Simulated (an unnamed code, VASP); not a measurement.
## YbFe3: VASP beside the unnamed code

```
Yb Fe
1.0
     3.86229    0.00000    0.00000
     0.00000    3.86229    0.00000
     0.00000    0.00000    3.86229
Yb Fe
1 3
Cartesian
  0.0000 0.0000 0.0000
  0.0000 1.9311 1.9311
  1.9311 1.9311 0.0000
  1.9311 0.0000 1.9311
```

Alike in both runs: task single point; functional PBE; k mesh 8 × 8 × 8; occupations gaussian, width 0.05 eV; collinear spin.

|  | VASP | unnamed code |
| --- | --- | --- |
| version | VASP 6.6.1 | unnamed code |
| potentials or method | VASP PAW PBE potentials, release 64 (Yb, Fe) | scalar-relativistic, plane waves, PAW |
| plane-wave cutoff (eV) | 520 | 420 |
| valence electrons in the cell | 48 | 72 |

VASP gave:

```
gap on the k mesh at the Fermi level (eV)                     : none
pressure (GPa)                                                : 5.2
net moment per atom (μB)                                      : 1.86
size of the moment on the site where the two differ most (μB) : 0.29
```

Task: Estimate the unnamed code's values.

Result: gap on the k mesh at the Fermi level (eV): none; pressure (GPa): 4.8; net moment per atom (μB): 1.86; size of the moment on the site where the two differ most (μB): 0.38.

Site moments also hang on the region over which each program counts them. A gap of «none» marks a metal or a gap that the smearing closes. VASP's potentials hold 48 valence electrons a cell and the unnamed code's 72, so a difference there can come from the potentials and not from the codes.

Spin-orbit coupling is off throughout.

Run times:

|  | VASP | unnamed code |
| --- | --- | --- |
| wall time | not given | 25 s |
| run on | 1 core | 2 threads |
| processor | Intel Xeon 6975P-C (Granite Rapids) | Arm Neoverse V2 |
| launch command | `mpirun -np 1 vasp_std > vasp.out` | `dft run input.yaml --threads 2 --pin off --max-ram 2662MiB --backend cpu --events-out ev --progress --plain --runs-dir out` |

Each run was timed once on a host shared with other jobs, which can slow it. A time includes anything else that the run computed. The unnamed code was a development build. These times show the scale of the cost.
